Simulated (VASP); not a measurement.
# Si16F (a cell with a defect) in VASP: single point with PBE

Aim: the single point of Si16F (a cell with a defect) with PBE.

All numbers are computed with VASP 6.6.1; they aren't measurements. Logs are shortened: lines on timing, memory, paths and dates and some standing lists are left out, and cuts for length are marked.

## (1) The cell of the first run

The cell holds a defect, 17 atoms: a = 7.679 Å, b = 7.679 Å, c = 7.679 Å, α = 60.00°, β = 60.00°, γ = 60.00°.

## (2) Single point, PBE

Contents of INCAR:

```
ALGO = Normal
EDIFF = 1E-6
ENCUT = 520
GGA = PE
GGA_COMPAT = False
ISIF = 2
ISMEAR = 0
LASPH = True
LCHARG = True
LELF = True
LREAL = False
LVHAR = True
LWAVE = False
NBANDS = 50
NELECT = 72.0
NELM = 120
PREC = Accurate
SIGMA = 0.02
```

Contents of KPOINTS:

```
k-points
0
Gamma
  2 2 2
```

Contents of POSCAR:

```
Si16F
1.0
    0.0000000000      5.4300000000      5.4300000000
    5.4300000000      0.0000000000      5.4300000000
    5.4300000000      5.4300000000      0.0000000000
Si F
16 1
Direct
    0.0037723757      0.0034125230      0.0048276243
    0.1289149171      0.1261154696      0.1299114180
    0.0037594843      0.0034473297      0.5028478821
    0.1286755064      0.1291475138      0.6285331492
    0.0028253223      0.5043728361      0.0037908840
    0.1288994475      0.6304793738      0.1298674033
    0.0037651934      0.5054390424      0.5028020258
    0.1288995396      0.6305054328      0.6255420810
    0.5018601289      0.0034468692      0.0047599448
    0.6274519337      0.1290979742      0.1298379374
    0.5026299263      0.0044949355      0.5037927256
    0.6274147330      0.1290191529      0.6284237569
    0.5018391344      0.5054115101      0.0047345304
    0.6245876611      0.6304773481      0.1298670350
    0.5018575506      0.5053523941      0.5028428177
    0.6274355433      0.6305349908      0.6284086556
    0.7529828729      0.2543755064      0.7538163904
```

Potentials or basis: VASP PAW PBE potentials, release 64 (Si, F).

Launch:

```bash
$ cat potpaw_PBE.64/Si/POTCAR potpaw_PBE.64/F/POTCAR > POTCAR
$ mpirun -np 1 vasp_std > vasp.out
```

OUTCAR:

```text
EDIFF = 1E-6
   ENCUT = 520
   GGA = PE
   ISIF = 2
   ISMEAR = 0
   LASPH = True
   LREAL = False
   NELECT = 72.0
   NELM = 120
   PREC = Accurate

 ion  position               nearest neighbor table
   1  0.004  0.003  0.005-   2 2.34   6 2.34   4 2.36  10 2.36
   2  0.129  0.126  0.130-   1 2.34   3 2.34   9 2.34   5 2.37
   3  0.004  0.003  0.503-   2 2.34   8 2.34   4 2.36  12 2.36
   4  0.129  0.129  0.629-  11 2.34  17 2.36   7 2.36   1 2.36   3 2.36
   5  0.003  0.504  0.004-  14 2.37   8 2.37   6 2.37   2 2.37
   6  0.129  0.630  0.130-   1 2.34   7 2.34  13 2.34   5 2.37
   7  0.004  0.505  0.503-   6 2.34   8 2.34   4 2.36  16 2.36
   8  0.129  0.631  0.626-   7 2.34   3 2.34  15 2.34   5 2.37
   9  0.502  0.003  0.005-   2 2.34  14 2.34  10 2.36  12 2.36
  10  0.627  0.129  0.130-  11 2.34  17 2.36  13 2.36   1 2.36   9 2.36
  11  0.503  0.004  0.504-  12 2.34   4 2.34  10 2.34  16 2.34
  12  0.627  0.129  0.628-  11 2.34  17 2.36  15 2.36   9 2.36   3 2.36
  13  0.502  0.505  0.005-   6 2.34  14 2.34  10 2.36  16 2.36
  14  0.625  0.630  0.130-  13 2.34   9 2.34  15 2.34   5 2.37
  15  0.502  0.505  0.503-   8 2.34  14 2.34  16 2.36  12 2.36
  16  0.627  0.631  0.628-  11 2.34  17 2.36  13 2.36  15 2.36   7 2.36
  17  0.753  0.254  0.754-   4 2.36  10 2.36  16 2.36  12 2.36

  LATTYP: Found a face centered cubic cell.
 ALAT       =    10.8600000000

  Lattice vectors:

 A1 = (   0.0000000000,   5.4300000000,   5.4300000000)
 A2 = (   5.4300000000,   0.0000000000,   5.4300000000)
 A3 = (   5.4300000000,   5.4300000000,   0.0000000000)

Analysis of symmetry for initial positions (statically):
=====================================================================
 Subroutine PRICEL returns:
 Original cell was already a primitive cell.

 Routine SETGRP: Setting up the symmetry group for a
 face centered cubic supercell.

 Subroutine GETGRP returns: Found  1 space group operations
 (whereof  1 operations were pure point group operations)
 out of a pool of 48 trial point group operations.

The static configuration has the point symmetry C_1 .

Analysis of symmetry for dynamics (positions and initial velocities):
=====================================================================
 Subroutine PRICEL returns:
 Original cell was already a primitive cell.

 Routine SETGRP: Setting up the symmetry group for a
 face centered cubic supercell.

 Subroutine GETGRP returns: Found  1 space group operations
 (whereof  1 operations were pure point group operations)
 out of a pool of 48 trial point group operations.

The dynamic configuration has the point symmetry C_1 .

 Subroutine INISYM returns: Found  1 space group operations
 (whereof  1 operations are pure point group operations),
 and found     1 'primitive' translations

----------------------------------------------------------------------------------------

                                     Primitive cell

  volume of cell :     320.2060

  direct lattice vectors                    reciprocal lattice vectors
     0.000000000  5.430000000  5.430000000    -0.092081031  0.092081031  0.092081031
     5.430000000  0.000000000  5.430000000     0.092081031 -0.092081031  0.092081031
     5.430000000  5.430000000  0.000000000     0.092081031  0.092081031 -0.092081031

  length of vectors
     7.679179644  7.679179644  7.679179644     0.159489025  0.159489025  0.159489025

  position of ions in fractional coordinates (direct lattice)
     0.003772376  0.003412523  0.004827624
     0.128914917  0.126115470  0.129911418
     0.003759484  0.003447330  0.502847882
     0.128675506  0.129147514  0.628533149
     0.002825322  0.504372836  0.003790884
     0.128899447  0.630479374  0.129867403
[... 9 lines left out ...]
     0.627435543  0.630534991  0.628408656
     0.752982873  0.254375506  0.753816390

  ion indices of the primitive-cell ions
   primitive index   ion index
                 1           1
                 2           2
                 3           3
                 4           4
                 5           5
                 6           6
[... 9 lines left out ...]
                16          16
                17          17

----------------------------------------------------------------------------------------

 KPOINTS: k-points

Automatic generation of k-mesh.
 Grid dimensions read from file:
 generate k-points for:    2    2    2

 Generating k-lattice:

  Cartesian coordinates                     Fractional coordinates (reciprocal lattice)
    -0.046040516  0.046040516  0.046040516     0.500000000  0.000000000  0.000000000
     0.046040516 -0.046040516  0.046040516     0.000000000  0.500000000  0.000000000
     0.046040516  0.046040516 -0.046040516     0.000000000  0.000000000  0.500000000

  Length of vectors
     0.079744512  0.079744512  0.079744512

  Shift w.r.t. Gamma in fractional coordinates (k-lattice)
     0.000000000  0.000000000  0.000000000

 Subroutine IBZKPT returns following result:
 ===========================================

 Found      8 irreducible k-points:

 Following reciprocal coordinates:
            Coordinates               Weight
  0.000000  0.000000  0.000000      1.000000
  0.500000  0.000000  0.000000      1.000000
  0.000000  0.500000  0.000000      1.000000
  0.000000  0.000000  0.500000      1.000000
  0.500000  0.500000  0.500000      1.000000
  0.500000  0.500000  0.000000      1.000000
  0.000000  0.500000  0.500000      1.000000
  0.500000  0.000000  0.500000      1.000000
   k-points           NKPTS =      8   k-points in BZ     NKDIM =      8   number of bands    NBANDS=     50
   number of dos      NEDOS =    301   number of ions     NIONS =     17
   total plane-waves  NPLWV = 216000
   dimension x,y,z NGX =    60 NGY =   60 NGZ =   60
   dimension x,y,z NGXF=   120 NGYF=  120 NGZF=  120
   ions per type =              16   1
   NGX,Y,Z   is equivalent  to a cutoff of  12.99, 12.99, 12.99 a.u.
   NGXF,Y,Z  is equivalent  to a cutoff of  25.98, 25.98, 25.98 a.u.
 SYSTEM =  unknown system
   PREC   = accura    normal or accurate (medium, high low for compatibility)
   ISTART =      0    job   : 0-new  1-cont  2-samecut
   ICHARG =      2    charge: 1-file 2-atom 10-const
   ISPIN  =      1    spin polarized calculation?
   LNONCOLLINEAR =      F non collinear calculations
   LSORBIT =      F    spin-orbit coupling
   LASPH  =      T    aspherical Exc in radial PAW
   ENCUT  =  520.0 eV  38.22 Ry    6.18 a.u.  14.28 14.28 14.28*2*pi/ulx,y,z
   NELM   =    120;   NELMIN=  2; NELMDL= -5     # of ELM steps
   EDIFF  = 0.1E-05   stopping-criterion for ELM
   LREAL  =      F    real-space projection
   EDIFFG = 0.1E-04   stopping-criterion for IOM
   NSW    =      0    number of steps for IOM
   IBRION =     -1    ionic relax: 0-MD 1-quasi-New 2-CG
   NFREE  =      0    steps in history (QN), initial steepest desc. (CG)
   ISIF   =      2    stress and relaxation
   ISYM   =      2    0-nonsym 1-usesym 2-fastsym
   POTIM  = 0.5000    time-step for ionic-motion
   TEBEG  =    0.0;   TEEND  =   0.0 temperature during run
   PSTRESS=    0.0 pullay stress
   NELECT =      72.0000    total number of electrons
   NUPDOWN=      -1.0000    fix difference up-down
   EMIN   =  10.00;   EMAX   =-10.00  energy-range for DOS
   EFERMI =   0.00;   METHOD = LEGACY
   ISMEAR =     0;   SIGMA  =   0.02  broadening in eV -4-tet -1-fermi 0-gaus
   EFERMI_NEDOS =   21; number of points for ismear=-14 and -15
   IALGO  =     38    algorithm
   IMIX   =      4    mixing-type and parameters
     AMIX     =   0.40;   BMIX     =  1.00
     AMIX_MAG =   1.60;   BMIX_MAG =  1.00
  volume/ion in A,a.u.               =      18.84       127.11
  Fermi-wavevector in a.u.,A,eV,Ry     =   0.995503  1.881228 13.483726  0.991026
  Thomas-Fermi vector in A             =   2.127527
   LORBIT       =      0    0 simple, 1 ext, 2 COOP (PROOUT), +10 PAW based schemes
   GGA     = PE    functional components
   LHFCALC =     F    Hartree Fock is set to
   AEXX    =    0.0000 exact exchange contribution
   IVDW    =     0    specifies the selected vdW correction
   LEPSILON=     F    determine dielectric tensor
   LRPA    =     F    only Hartree local field effects (RPA)
 non-spin polarized calculation
 Gauss-broadening in eV      SIGMA  =   0.02
  energy-cutoff  :      520.00
  volume of cell :      320.21
 maximum number of plane-waves:      8646
 NGX is ok and might be reduce to    60

 number of electron      72.0000004 magnetization

 Free energy of the ion-electron system (eV)
  ---------------------------------------------------
  ext. energy  EPLUGINS =         0.00000000
  ---------------------------------------------------
  free energy    TOTEN  =       -82.36608166 eV

  energy without entropy =      -82.36608166  energy(sigma->0) =      -82.36608166

 E-fermi :   6.1394     XC(G=0):  -9.5860

 val. band max:        6.0212675358   @ k =   0.0000   0.0000   0.0000
 cond. band min:       6.6609215810   @ k =   0.0000   0.0000   0.0000
 fundamental gap:      0.6396540452
 Fermi energy:         6.1393582971

 k-point     1 :       0.0000    0.0000    0.0000
  band No.  band energies     occupation
      1     -17.3217      2.00000
      2      -5.8617      2.00000
      3      -3.8175      2.00000
      4      -3.8168      2.00000
      5      -3.8164      2.00000
      6      -3.5078      2.00000
[... 40 lines left out ...]
     47       8.5758      0.00000
     48       8.5760      0.00000

 k-point     2 :       0.5000    0.0000    0.0000
  band No.  band energies     occupation
      1     -17.3217      2.00000
      2      -5.2673      2.00000
      3      -4.9665      2.00000
      4      -3.4966      2.00000
      5      -3.4960      2.00000
      6      -3.3328      2.00000
[... 40 lines left out ...]
     47       9.7812      0.00000
     48       9.7815      0.00000

 k-point     3 :       0.0000    0.5000    0.0000
  band No.  band energies     occupation
      1     -17.3217      2.00000
      2      -5.2670      2.00000
      3      -4.9666      2.00000
      4      -3.4977      2.00000
      5      -3.4962      2.00000
      6      -3.3327      2.00000
[... 40 lines left out ...]
     47       9.7820      0.00000
     48       9.7823      0.00000

 k-point     4 :       0.0000    0.0000    0.5000
  band No.  band energies     occupation
      1     -17.3217      2.00000
      2      -5.2671      2.00000
      3      -4.9665      2.00000
      4      -3.4975      2.00000
      5      -3.4960      2.00000
      6      -3.3328      2.00000
[... 40 lines left out ...]
     47       9.7818      0.00000
     48       9.7821      0.00000

 k-point     5 :       0.5000    0.5000    0.5000
  band No.  band energies     occupation
      1     -17.3217      2.00000
      2      -5.2670      2.00000
      3      -4.9665      2.00000
      4      -3.4977      2.00000
      5      -3.4966      2.00000
      6      -3.3327      2.00000
[... 40 lines left out ...]
     47       9.7824      0.00000
     48       9.7828      0.00000

 k-point     6 :       0.5000    0.5000    0.0000
  band No.  band energies     occupation
      1     -17.3216      2.00000
      2      -4.9467      2.00000
      3      -4.8006      2.00000
      4      -4.0854      2.00000
      5      -4.0849      2.00000
      6      -3.8972      2.00000
[... 40 lines left out ...]
     47      10.2343      0.00000
     48      10.5250      0.00000

 k-point     7 :       0.0000    0.5000    0.5000
  band No.  band energies     occupation
      1     -17.3216      2.00000
      2      -4.9468      2.00000
      3      -4.8006      2.00000
      4      -4.0852      2.00000
      5      -4.0850      2.00000
      6      -3.8972      2.00000
[... 40 lines left out ...]
     47      10.2343      0.00000
     48      10.5251      0.00000

 k-point     8 :       0.5000    0.0000    0.5000
  band No.  band energies     occupation
      1     -17.3216      2.00000
      2      -4.9467      2.00000
      3      -4.8006      2.00000
      4      -4.0855      2.00000
      5      -4.0848      2.00000
      6      -3.8972      2.00000
[... 40 lines left out ...]
     47      10.2344      0.00000
     48      10.5250      0.00000
 [bands above 48 left out]

------------------------ aborting loop because EDIFF is reached ----------------------------------------

  FORCE on cell =-STRESS in cart. coord.  units (eV):
  Direction    XX          YY          ZZ          XY          YZ          ZX
  --------------------------------------------------------------------------------------
  -------------------------------------------------------------------------------------
  Total       18.9279884     18.9270178     18.9271347     -0.0005579      0.0015879     -0.0016546
  in kB       94.7077589     94.7029021     94.7034874     -0.0027917      0.0079451     -0.0082788
  external PRESSURE =      94.7047161 kB  Pullay stress =       0.0000000 kB

 VOLUME and BASIS-vectors are now :
 -----------------------------------------------------------------------------
  energy-cutoff  :      520.00
  volume of cell :      320.21
      direct lattice vectors                 reciprocal lattice vectors
     0.000000000  5.430000000  5.430000000    -0.092081031  0.092081031  0.092081031
     5.430000000  0.000000000  5.430000000     0.092081031 -0.092081031  0.092081031
     5.430000000  5.430000000  0.000000000     0.092081031  0.092081031 -0.092081031

 POSITION                                       TOTAL-FORCE (eV/Angst)
 -----------------------------------------------------------------------------------
      0.04474      0.04670      0.03901         0.000347      0.000277     -0.000370
      1.39023      1.40543      1.38481         0.000017      0.000210      0.000532
      2.74918      2.75088      0.03913         0.000114     -0.000686     -0.001105
      4.11421      4.11164      1.39998        -0.002837      0.001309      0.001543
      2.75933      0.03593      2.75409         0.000138      0.000394      0.000346
      4.12868      1.40510      4.12343         0.000325      0.000346      0.000307
[... 9 lines left out ...]
      6.83606      6.81923      6.83078         0.001364     -0.001597      0.000761
      5.47448      8.18192      5.46996         0.000184     -0.001415     -0.001133
 -----------------------------------------------------------------------------------
    total drift:                               -0.000003      0.000121      0.000039

  FREE ENERGIE OF THE ION-ELECTRON SYSTEM (eV)
  ---------------------------------------------------
  free  energy   TOTEN  =       -82.3660816564 eV

  energy  without entropy=      -82.3660816564  energy(sigma->0) =      -82.36608166
```

Run time: 4.2 min. Hardware: 1 thread of Intel Xeon (Emerald Rapids), shared host; peak memory 0.53 GiB.

What came out:

```
Free energy   : -82.3661 eV
Largest force : 0.003 eV/Å
```

Forces on the atoms (eV/Å):
```
Si   0.000  0.000  0.000
Si   0.000  0.000  0.001
Si   0.000 -0.001 -0.001
Si  -0.003  0.001  0.002
Si   0.000  0.000  0.000
Si   0.000  0.000  0.000
Si   0.001  0.000  0.000
Si  -0.001  0.000  0.001
Si  -0.001  0.000  0.000
Si   0.001  0.001 -0.002
Si  -0.001  0.002  0.000
Si   0.000 -0.001  0.000
Si   0.000  0.000  0.000
Si   0.002  0.000 -0.001
Si  -0.001  0.000  0.001
Si   0.001 -0.002  0.001
F    0.000 -0.001 -0.001
```

Caveat: the k points lie up to 0.50 Å⁻¹ apart; the cell carries a net charge on a neutralising background, which shifts energy and pressure; the cell is charged against a uniform background, so pressure and absolute levels hang on convention.
